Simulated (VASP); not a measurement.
# InSe in VASP: single point with PBE+D3(BJ)

Aim: the single point of InSe with PBE+D3(BJ).

Everything below comes from runs of VASP 6.6.1. Logs are shortened: lines on timing, memory, paths and dates and some standing lists are left out, and cuts for length are marked.

## Step 1: The cell of the first run

The cell holds a slab with vacuum, 4 atoms: a = 4.027 Å, b = 4.027 Å, c = 22.386 Å, α = 90.00°, β = 90.00°, γ = 120.00°.

## Step 2: Single point, PBE+D3(BJ)

File INCAR:

```
PREC = Accurate
ENCUT = 400
EDIFF = 1E-6
ISMEAR = 0
SIGMA = 0.05
LREAL = F
LASPH = T
NELM = 120
ALGO = Normal
ISIF = 2
LWAVE = F
LCHARG = F
LDIPOL = T
IDIPOL = 3
DIPOL = 0.5 0.5 0.299
GGA = PE
IVDW = 12
NBANDS = 27
GGA_COMPAT = F
NELMDL = -8
```

File KPOINTS:

```
regular mesh
0
Gamma
  9 9 1
```

File POSCAR:

```
InSe
1.0
    4.0270578145      0.0000000000      0.0000000000
   -2.0135289073      3.4875343699      0.0000000000
    0.0000000000      0.0000000000     22.3860475324
In Se
2 2
Direct
    0.0000000000      0.0000000000      0.3614133163
    0.0000000000      0.0000000000      0.2365505500
    0.3333333333      0.6666666667      0.4192811401
    0.3333333333      0.6666666667      0.1786827261
```

Potentials or basis: VASP PAW PBE potentials, release 64 (In_d, Se).

On the command line:

```
cat potpaw_PBE.64/In_d/POTCAR potpaw_PBE.64/Se/POTCAR > POTCAR
mpirun -np 1 vasp_std > vasp.out
```

OUTCAR:

```text
PREC = Accurate
   ENCUT = 400
   EDIFF = 1E-6
   ISMEAR = 0
   LREAL = F
   LASPH = T
   NELM = 120
   ISIF = 2
   GGA = PE
   IVDW = 12
   NELMDL = -8
 IVDW          = 12

 ion  position               nearest neighbor table
   1  0.000  0.000  0.361-   3 2.66   3 2.66   3 2.66   2 2.80
   2  0.000  0.000  0.237-   4 2.66   4 2.66   4 2.66   1 2.80
   3  0.333  0.667  0.419-   1 2.66   1 2.66   1 2.66
   4  0.333  0.667  0.179-   2 2.66   2 2.66   2 2.66

  LATTYP: Found a hexagonal cell.
 ALAT       =     4.0270578145
 C/A-ratio  =     5.5589089016

  Lattice vectors:

 A1 = (   4.0270578145,   0.0000000000,   0.0000000000)
 A2 = (  -2.0135289073,   3.4875343699,   0.0000000000)
 A3 = (   0.0000000000,   0.0000000000,  22.3860475324)

Analysis of symmetry for initial positions (statically):
=====================================================================
 Subroutine PRICEL returns:
 Original cell was already a primitive cell.

 Routine SETGRP: Setting up the symmetry group for a
 hexagonal supercell.

 Subroutine GETGRP returns: Found 12 space group operations
 (whereof  6 operations were pure point group operations)
 out of a pool of 24 trial point group operations.

The static configuration has the point symmetry C_3v.
 The point group associated with its full space group is D_3h.

Analysis of symmetry for dynamics (positions and initial velocities):
=====================================================================
 Subroutine PRICEL returns:
 Original cell was already a primitive cell.

 Routine SETGRP: Setting up the symmetry group for a
 hexagonal supercell.

 Subroutine GETGRP returns: Found 12 space group operations
 (whereof  6 operations were pure point group operations)
 out of a pool of 24 trial point group operations.

The dynamic configuration has the point symmetry C_3v.
 The point group associated with its full space group is D_3h.

 Subroutine INISYM returns: Found 12 space group operations
 (whereof  6 operations are pure point group operations),
 and found     1 'primitive' translations

----------------------------------------------------------------------------------------

                                     Primitive cell

  volume of cell :     314.4009

  direct lattice vectors                    reciprocal lattice vectors
     4.027057814  0.000000000  0.000000000     0.248320249  0.143367763  0.000000000
    -2.013528907  3.487534370  0.000000000     0.000000000  0.286735525  0.000000000
     0.000000000  0.000000000 22.386047532     0.000000000  0.000000000  0.044670682

  length of vectors
     4.027057814  4.027057815 22.386047532     0.286735525  0.286735525  0.044670682

  position of ions in fractional coordinates (direct lattice)
     0.000000000  0.000000000  0.361413316
     0.000000000  0.000000000  0.236550550
     0.333333333  0.666666667  0.419281140
     0.333333333  0.666666667  0.178682726

  ion indices of the primitive-cell ions
   primitive index   ion index
                 1           1
                 2           2
                 3           3
                 4           4

----------------------------------------------------------------------------------------

 KPOINTS: regular mesh

Automatic generation of k-mesh.
 Grid dimensions read from file:
 generate k-points for:    9    9    1

 Generating k-lattice:

  Cartesian coordinates                     Fractional coordinates (reciprocal lattice)
     0.027591139  0.015929751  0.000000000     0.111111111  0.000000000  0.000000000
     0.000000000  0.031859503  0.000000000     0.000000000  0.111111111  0.000000000
     0.000000000  0.000000000  0.044670682     0.000000000  0.000000000  1.000000000

  Length of vectors
     0.031859503  0.031859503  0.044670682

  Shift w.r.t. Gamma in fractional coordinates (k-lattice)
     0.000000000  0.000000000  0.000000000

 Subroutine IBZKPT returns following result:
 ===========================================

 Found     12 irreducible k-points:

 Following reciprocal coordinates:
            Coordinates               Weight
  0.000000  0.000000  0.000000      1.000000
  0.111111 -0.000000  0.000000      6.000000
  0.222222 -0.000000  0.000000      6.000000
  0.333333 -0.000000  0.000000      6.000000
  0.444444 -0.000000  0.000000      6.000000
  0.111111  0.111111  0.000000      6.000000
  0.222222  0.111111  0.000000     12.000000
  0.333333  0.111111  0.000000     12.000000
  0.444444  0.111111  0.000000      6.000000
  0.222222  0.222222  0.000000      6.000000
  0.333333  0.222222  0.000000     12.000000
  0.333333  0.333333  0.000000      2.000000
   k-points           NKPTS =     12   k-points in BZ     NKDIM =     12   number of bands    NBANDS=     27
   number of dos      NEDOS =    301   number of ions     NIONS =      4
   total plane-waves  NPLWV = 117600
   dimension x,y,z NGX =    28 NGY =   28 NGZ =  150
   dimension x,y,z NGXF=    56 NGYF=   56 NGZF=  300
   ions per type =               2   2
   NGX,Y,Z   is equivalent  to a cutoff of  11.56, 11.56, 11.14 a.u.
   NGXF,Y,Z  is equivalent  to a cutoff of  23.12, 23.12, 22.28 a.u.
 SYSTEM =  unknown system
   PREC   = accura    normal or accurate (medium, high low for compatibility)
   ISTART =      0    job   : 0-new  1-cont  2-samecut
   ICHARG =      2    charge: 1-file 2-atom 10-const
   ISPIN  =      1    spin polarized calculation?
   LNONCOLLINEAR =      F non collinear calculations
   LSORBIT =      F    spin-orbit coupling
   LASPH  =      T    aspherical Exc in radial PAW
   ENCUT  =  400.0 eV  29.40 Ry    5.42 a.u.   6.57  6.57 36.51*2*pi/ulx,y,z
   NELM   =    120;   NELMIN=  2; NELMDL= -8     # of ELM steps
   EDIFF  = 0.1E-05   stopping-criterion for ELM
   LREAL  =      F    real-space projection
   EDIFFG = 0.1E-04   stopping-criterion for IOM
   NSW    =      0    number of steps for IOM
   IBRION =     -1    ionic relax: 0-MD 1-quasi-New 2-CG
   NFREE  =      0    steps in history (QN), initial steepest desc. (CG)
   ISIF   =      2    stress and relaxation
   ISYM   =      2    0-nonsym 1-usesym 2-fastsym
   POTIM  = 0.5000    time-step for ionic-motion
   TEBEG  =    0.0;   TEEND  =   0.0 temperature during run
   PSTRESS=    0.0 pullay stress
   NELECT =      38.0000    total number of electrons
   NUPDOWN=      -1.0000    fix difference up-down
   EMIN   =  10.00;   EMAX   =-10.00  energy-range for DOS
   EFERMI =   0.00;   METHOD = LEGACY
   ISMEAR =     0;   SIGMA  =   0.05  broadening in eV -4-tet -1-fermi 0-gaus
   EFERMI_NEDOS =   21; number of points for ismear=-14 and -15
   IALGO  =     38    algorithm
   IMIX   =      4    mixing-type and parameters
     AMIX     =   0.40;   BMIX     =  1.00
     AMIX_MAG =   1.60;   BMIX_MAG =  1.00
  volume/ion in A,a.u.               =      78.60       530.42
  Fermi-wavevector in a.u.,A,eV,Ry     =   0.809422  1.529585  8.914037  0.655163
  Thomas-Fermi vector in A             =   1.918409
   LORBIT       =      0    0 simple, 1 ext, 2 COOP (PROOUT), +10 PAW based schemes
   GGA     = PE    functional components
   LHFCALC =     F    Hartree Fock is set to
   AEXX    =    0.0000 exact exchange contribution
   IVDW    =    12    specifies the selected vdW correction
   LEPSILON=     F    determine dielectric tensor
   LRPA    =     F    only Hartree local field effects (RPA)
 non-spin polarized calculation
 Gauss-broadening in eV      SIGMA  =   0.05
  energy-cutoff  :      400.00
  volume of cell :      314.40
 maximum number of plane-waves:      5785
 NGX is ok and might be reduce to    28
   NGX = 13   NGY = 13   NGZ = 73

 dipolmoment           0.000000      0.000000      0.000020 electrons x Angstroem

 number of electron      38.0000020 magnetization

 dipolmoment           0.000000      0.000000     -0.000005 electrons x Angstroem

 Free energy of the ion-electron system (eV)
  ---------------------------------------------------
  ext. energy  EPLUGINS =         0.00000000
  ---------------------------------------------------
  free energy    TOTEN  =       -14.20267372 eV

  energy without entropy =      -14.20267372  energy(sigma->0) =      -14.20267372

 E-fermi :  -2.3087     XC(G=0):  -3.7766

 val. band max:       -2.5311109423   @ k =   0.1111   0.1111   0.0000
 cond. band min:      -0.9097595460   @ k =   0.0000   0.0000   0.0000
 fundamental gap:      1.6213513963
 Fermi energy:        -2.3087235294

 k-point     1 :       0.0000    0.0000    0.0000
  band No.  band energies     occupation
      1     -16.5368      2.00000
      2     -16.3539      2.00000
      3     -16.3539      2.00000
      4     -16.2718      2.00000
      5     -16.2718      2.00000
      6     -16.2643      2.00000
[... 19 lines left out ...]
     26       3.8235      0.00000
     27       3.8398      0.00000

 k-point     2 :       0.1111   -0.0000    0.0000
  band No.  band energies     occupation
      1     -16.5362      2.00000
      2     -16.3934      2.00000
      3     -16.3521      2.00000
      4     -16.3159      2.00000
      5     -16.2674      2.00000
      6     -16.2634      2.00000
[... 19 lines left out ...]
     26       3.4860      0.00000
     27       4.0832      0.00000

 k-point     3 :       0.2222   -0.0000    0.0000
  band No.  band energies     occupation
      1     -16.5485      2.00000
      2     -16.4612      2.00000
      3     -16.4080      2.00000
      4     -16.3500      2.00000
      5     -16.2753      2.00000
      6     -16.2420      2.00000
[... 19 lines left out ...]
     26       3.6472      0.00000
     27       4.4228      0.00000

 k-point     4 :       0.3333   -0.0000    0.0000
  band No.  band energies     occupation
      1     -16.6002      2.00000
      2     -16.4904      2.00000
      3     -16.4813      2.00000
      4     -16.3504      2.00000
      5     -16.2842      2.00000
      6     -16.2180      2.00000
[... 19 lines left out ...]
     26       4.1374      0.00000
     27       5.0246      0.00000

 k-point     5 :       0.4444   -0.0000    0.0000
  band No.  band energies     occupation
      1     -16.6410      2.00000
      2     -16.5363      2.00000
      3     -16.4804      2.00000
      4     -16.3516      2.00000
      5     -16.2898      2.00000
      6     -16.2024      2.00000
[... 19 lines left out ...]
     26       5.0033      0.00000
     27       5.0088      0.00000

 k-point     6 :       0.1111    0.1111    0.0000
  band No.  band energies     occupation
      1     -16.5410      2.00000
      2     -16.4456      2.00000
      3     -16.3816      2.00000
      4     -16.3513      2.00000
      5     -16.2715      2.00000
      6     -16.2498      2.00000
[... 19 lines left out ...]
     26       3.5691      0.00000
     27       3.8038      0.00000

 k-point     7 :       0.2222    0.1111    0.0000
  band No.  band energies     occupation
      1     -16.5770      2.00000
      2     -16.4795      2.00000
      3     -16.4628      2.00000
      4     -16.3533      2.00000
      5     -16.2773      2.00000
      6     -16.2297      2.00000
[... 19 lines left out ...]
     26       4.0809      0.00000
     27       4.4335      0.00000

 k-point     8 :       0.3333    0.1111    0.0000
  band No.  band energies     occupation
      1     -16.6258      2.00000
      2     -16.5221      2.00000
      3     -16.4813      2.00000
      4     -16.3565      2.00000
      5     -16.2826      2.00000
      6     -16.2122      2.00000
[... 19 lines left out ...]
     26       4.6921      0.00000
     27       4.7985      0.00000

 k-point     9 :       0.4444    0.1111    0.0000
  band No.  band energies     occupation
      1     -16.6452      2.00000
      2     -16.5433      2.00000
      3     -16.4799      2.00000
      4     -16.3580      2.00000
      5     -16.2846      2.00000
      6     -16.2055      2.00000
[... 19 lines left out ...]
     26       4.8734      0.00000
     27       5.5090      0.00000

 k-point    10 :       0.2222    0.2222    0.0000
  band No.  band energies     occupation
      1     -16.6160      2.00000
      2     -16.5139      2.00000
      3     -16.4821      2.00000
      4     -16.3615      2.00000
      5     -16.2749      2.00000
      6     -16.2221      2.00000
[... 19 lines left out ...]
     26       4.7438      0.00000
     27       5.0208      0.00000

 k-point    11 :       0.3333    0.2222    0.0000
  band No.  band energies     occupation
      1     -16.6409      2.00000
      2     -16.5432      2.00000
      3     -16.4799      2.00000
      4     -16.3680      2.00000
      5     -16.2719      2.00000
      6     -16.2189      2.00000
[... 19 lines left out ...]
     26       5.1871      0.00000
     27       5.1995      0.00000

 k-point    12 :       0.3333    0.3333    0.0000
  band No.  band energies     occupation
      1     -16.6453      2.00000
      2     -16.5503      2.00000
      3     -16.4791      2.00000
      4     -16.3737      2.00000
      5     -16.2632      2.00000
      6     -16.2266      2.00000
[... 19 lines left out ...]
     26       5.1141      0.00000
     27       5.5020      0.00000

------------------------ aborting loop because EDIFF is reached ----------------------------------------

 vacuum level on the upper side and lower side of the slab       (xc-potential included)        -0.134        -0.135

 Edisp (eV)   -0.88691

 E8    (eV) :    -0.4273

  FORCE on cell =-STRESS in cart. coord.  units (eV):
  Direction    XX          YY          ZZ          XY          YZ          ZX
  --------------------------------------------------------------------------------------
  -------------------------------------------------------------------------------------
  Total      -0.01008    -0.01008    -0.02289     0.00000     0.00000     0.00000
  in kB      -0.05137    -0.05137    -0.11663     0.00000     0.00000     0.00000
  external pressure =       -0.07 kB  Pullay stress =        0.00 kB

 VOLUME and BASIS-vectors are now :
 -----------------------------------------------------------------------------
  energy-cutoff  :      400.00
  volume of cell :      314.40
      direct lattice vectors                 reciprocal lattice vectors
     4.027057814  0.000000000  0.000000000     0.248320249  0.143367763  0.000000000
    -2.013528907  3.487534370  0.000000000     0.000000000  0.286735525  0.000000000
     0.000000000  0.000000000 22.386047532     0.000000000  0.000000000  0.044670682

 POSITION                                       TOTAL-FORCE (eV/Angst)
 -----------------------------------------------------------------------------------
      0.00000      0.00000      8.09062        -0.000000      0.000000     -0.015391
      0.00000      0.00000      5.29543        -0.000000      0.000000      0.015391
     -0.00000      2.32502      9.38605         0.000000      0.000000      0.013106
     -0.00000      2.32502      4.00000        -0.000000     -0.000000     -0.013106
 -----------------------------------------------------------------------------------
    total drift:                                0.000001     -0.000000     -0.000198

  FREE ENERGIE OF THE ION-ELECTRON SYSTEM (eV)
  ---------------------------------------------------
  free  energy   TOTEN  =       -15.0895828521 eV

  energy  without entropy=      -15.0895828521  energy(sigma->0) =      -15.08958285

 vacuum level on the upper side and lower side of the slab         3.364         3.363
```

It took 3.1 min on 1 thread of Intel Xeon 8481C, shared host; peak memory 0.37 GiB.

Results:

```
Free energy                : -15.0896 eV
Largest force              : 0.015 eV/Å
Band gap on the k mesh     : 1.62 eV (least direct gap 1.69 eV)
Dispersion energy per atom : -0.222 eV
```

Forces on the atoms (eV/Å):
```
In   0.000  0.000 -0.015
In   0.000  0.000  0.015
Se   0.000  0.000  0.013
Se   0.000  0.000 -0.013
```

Caveat: spin-orbit coupling is left out, which moves the levels of the heavy elements.
